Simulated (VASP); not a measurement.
Here is a VASP 6.6.1 calculation.

File INCAR:

```
SYSTEM = Si48C49
  PREC = Accurate
  ENCUT = 520
  EDIFF = 1E-7
  ISMEAR = -1
  SIGMA = 0.05
  LREAL = Auto
  LASPH = .True.
  NELM = 120
  ALGO = Normal
  ISIF = 2
  LWAVE = .False.
  LCHARG = .False.
  GGA = PS
  IBRION = 2
  NSW = 100
  EDIFFG = -0.03
  NELECT = 390.0
  ISYM = -1
  GGA_COMPAT = .False.
  NELMIN = 4
  KPAR = 1
```

KPOINTS

```
explicit points
1
Reciprocal
  0.25000000   0.25000000   0.25000000 1
```

POSCAR

```
Si48C49
1.0
    9.2342040000      0.0000000000      0.0000000000
    0.0000000000     10.6627400000      0.0000000000
    0.0000000000      0.0000000000     10.0759470000
Si C
48 49
Direct
    0.0014360000      0.9995740000      0.4991390000
    0.3339200000      0.9979480000      0.4989520000
    0.1670160000      0.2520860000      0.5002450000
    0.9964430000      0.4964130000      0.4970210000
    0.6656790000      0.0017710000      0.5009580000
    0.4995600000      0.2490500000      0.5019430000
    0.3310580000      0.5016930000      0.5022140000
    0.1662910000      0.7473880000      0.4984710000
    0.8333050000      0.2513580000      0.4988480000
    0.6676290000      0.4994810000      0.4988480000
    0.4961470000      0.7503240000      0.5025100000
    0.8338690000      0.7468010000      0.4999230000
    0.9988710000      0.1684700000      0.2493040000
    0.3355600000      0.1648420000      0.2506530000
    0.1648200000      0.4140790000      0.2503280000
    0.0029740000      0.6642590000      0.2463820000
    0.6679500000      0.1682040000      0.2490430000
    0.4994560000      0.4173990000      0.2491670000
    0.3320600000      0.6693400000      0.2492520000
    0.1650820000      0.9159890000      0.2508380000
    0.8308510000      0.4165570000      0.2501020000
    0.6674110000      0.6654750000      0.2512280000
    0.5008190000      0.9170220000      0.2492070000
    0.8321470000      0.9160590000      0.2463000000
    0.1626850000      0.0834850000      0.7481180000
    0.9989010000      0.3346790000      0.7531720000
    0.5012160000      0.0846320000      0.7489170000
    0.3361890000      0.3326980000      0.7493880000
    0.1686030000      0.5849340000      0.7504210000
    0.0015950000      0.8323850000      0.7501450000
    0.8346300000      0.0788410000      0.7461540000
    0.6658450000      0.3343690000      0.7498660000
    0.4968600000      0.5832380000      0.7502080000
    0.3325640000      0.8314160000      0.7499830000
    0.8328760000      0.5833550000      0.7543230000
    0.6677360000      0.8322630000      0.7484650000
    0.9975340000      0.9991630000      0.0009130000
    0.3310590000      0.0012390000      0.9966280000
    0.1645290000      0.2504920000      0.0020170000
    0.0028660000      0.4979640000      0.9966640000
    0.6670600000      0.9988160000      0.9989050000
    0.4983220000      0.2505780000      0.0012740000
    0.3316600000      0.4985400000      0.0006420000
    0.1664180000      0.7510730000      0.0003360000
    0.8370970000      0.2520040000      0.0031310000
    0.6643360000      0.5010170000      0.9993570000
    0.5004530000      0.7480140000      0.9992560000
    0.8362120000      0.7499930000      0.9984560000
    0.9980650000      0.0018790000      0.1864480000
    0.3301710000      0.9999720000      0.1909380000
    0.1665860000      0.2520190000      0.1857090000
    0.0030280000      0.5014000000      0.1838650000
    0.6668190000      0.9993540000      0.1888470000
    0.5007850000      0.2470480000      0.1886960000
    0.3331330000      0.4996570000      0.1863930000
    0.1686110000      0.7479260000      0.1909810000
    0.8309220000      0.2508460000      0.1873200000
    0.6696860000      0.5001800000      0.1881900000
    0.5033060000      0.7493630000      0.1881160000
    0.8350500000      0.7497320000      0.1898800000
    0.0003680000      0.9994020000      0.6871470000
    0.3325080000      0.9973630000      0.6876560000
    0.1675500000      0.2501870000      0.6859350000
    0.9964450000      0.4997400000      0.6889440000
    0.6659620000      0.9989180000      0.6902090000
    0.5015810000      0.2483040000      0.6867360000
    0.3322110000      0.5016630000      0.6876930000
    0.1671130000      0.7468950000      0.6875640000
    0.8336340000      0.2495620000      0.6847630000
    0.6636170000      0.5026620000      0.6889520000
    0.5002950000      0.7515190000      0.6835480000
    0.8312970000      0.7467620000      0.6886160000
    0.0009000000      0.1691410000      0.4387570000
    0.3335800000      0.1676040000      0.4389640000
    0.1663590000      0.4189470000      0.4390130000
    0.0023500000      0.6670900000      0.4432460000
    0.6670440000      0.1643480000      0.4351550000
    0.5017510000      0.4149880000      0.4391440000
    0.3306030000      0.6667700000      0.4380200000
    0.1652170000      0.9192330000      0.4416180000
    0.8331370000      0.4156860000      0.4385750000
    0.6671080000      0.6646090000      0.4359150000
    0.4978960000      0.9175560000      0.4394370000
    0.8325090000      0.9142760000      0.4357720000
    0.1640230000      0.0828270000      0.9383220000
    0.9988120000      0.3325000000      0.9401740000
    0.5015560000      0.0855960000      0.9392690000
    0.3329390000      0.3378730000      0.9352820000
    0.1666190000      0.5835770000      0.9381470000
    0.0022870000      0.8348830000      0.9389270000
    0.8378820000      0.0862380000      0.9389770000
    0.6658390000      0.3366600000      0.9385140000
    0.5019160000      0.5832030000      0.9374860000
    0.3314540000      0.8316610000      0.9412840000
    0.8324860000      0.5825970000      0.9371900000
    0.6670480000      0.8313930000      0.9376710000
    0.8736450000      0.6011270000      0.3412880000
```

Potentials or basis: VASP PAW PBE potentials, release 64 (Si, C).

Command:

```console
$ cat potpaw_PBE.64/Si/POTCAR potpaw_PBE.64/C/POTCAR > POTCAR
$ mpirun -np 4 vasp_std > vasp.out
```

Problem. Predict the energy gained by relaxing.

Solution. 48.2 meV/atom.

Forces in eV/Å, atoms in the order of the input:
```
Si   0.009  0.001  0.005
Si   0.000 -0.004  0.001
Si   0.001 -0.006 -0.003
Si   0.004  0.014 -0.011
Si   0.011  0.003  0.002
Si  -0.002 -0.002  0.003
Si  -0.002  0.003  0.001
Si   0.015  0.001  0.008
Si   0.010  0.010 -0.008
Si   0.006  0.004 -0.001
Si   0.010 -0.006  0.011
Si   0.006  0.000 -0.005
Si  -0.005  0.002 -0.010
Si  -0.009  0.000 -0.012
Si  -0.006 -0.011  0.001
Si  -0.004  0.002 -0.012
Si  -0.013  0.002 -0.011
Si  -0.012  0.001 -0.003
Si  -0.002 -0.004  0.008
Si  -0.002  0.002  0.001
Si  -0.009 -0.011 -0.004
Si  -0.004  0.000  0.008
Si  -0.001  0.001 -0.007
Si   0.000  0.000  0.000
Si  -0.003  0.005 -0.001
Si   0.003 -0.001 -0.001
Si   0.008  0.013 -0.001
Si  -0.002  0.003  0.007
Si  -0.003  0.008  0.008
Si   0.009  0.005  0.012
Si   0.006 -0.008 -0.001
Si  -0.004  0.002 -0.004
Si   0.005 -0.001  0.003
Si   0.003 -0.002  0.005
Si  -0.001  0.006  0.006
Si   0.014  0.001  0.003
Si  -0.002 -0.008  0.006
Si   0.004 -0.007  0.005
Si  -0.002  0.000 -0.005
Si  -0.009  0.000 -0.010
Si  -0.005 -0.003  0.001
Si  -0.011  0.001  0.003
Si  -0.011 -0.002  0.001
Si  -0.006  0.000 -0.004
Si   0.002  0.003 -0.013
Si  -0.008  0.000 -0.001
Si   0.000 -0.009  0.008
Si   0.005 -0.002  0.001
C   -0.003 -0.003  0.000
C   -0.002 -0.009 -0.005
C   -0.008 -0.001 -0.014
C   -0.018 -0.001  0.001
C   -0.003 -0.003 -0.004
C   -0.008 -0.003 -0.008
C   -0.011 -0.002  0.007
C   -0.010 -0.003  0.001
C   -0.010 -0.004 -0.010
C   -0.002 -0.002  0.001
C   -0.003  0.004  0.010
C    0.004 -0.004  0.014
C    0.006  0.005  0.009
C    0.005 -0.002 -0.003
C    0.001  0.007 -0.009
C   -0.002 -0.002 -0.009
C   -0.003  0.002  0.008
C    0.001  0.004 -0.005
C    0.000  0.005  0.007
C    0.002  0.002  0.006
C   -0.003 -0.003 -0.006
C    0.009  0.003  0.003
C    0.010  0.010  0.012
C    0.010  0.004 -0.006
C    0.000  0.009 -0.010
C    0.004 -0.003  0.001
C    0.010  0.011 -0.008
C    0.008 -0.016 -0.011
C    0.001  0.003 -0.001
C    0.004  0.004  0.008
C    0.006  0.007  0.005
C    0.010  0.001 -0.002
C    0.002 -0.005 -0.006
C    0.010  0.005 -0.001
C    0.011 -0.004  0.000
C    0.011  0.003  0.000
C   -0.001 -0.004 -0.002
C   -0.003 -0.008 -0.012
C   -0.002 -0.006  0.002
C   -0.011  0.002 -0.001
C   -0.010  0.002  0.001
C   -0.003  0.004  0.010
C   -0.002  0.001 -0.002
C    0.000 -0.004 -0.003
C   -0.012 -0.001  0.004
C    0.004  0.004  0.005
C   -0.009 -0.002  0.004
C    0.002 -0.002  0.007
C    0.017 -0.011  0.021
```

Caveat: the cell carries a net charge on a neutralising background, which shifts energy and pressure; the PAW data sets were made with another functional, which shifts forces and pressure a little.

The PBEsol relaxation behind this (97 atoms in its input) needed 56 min (wall time) on 4 MPI ranks of AMD EPYC 9R45 (Zen 5). The host was shared with other jobs.
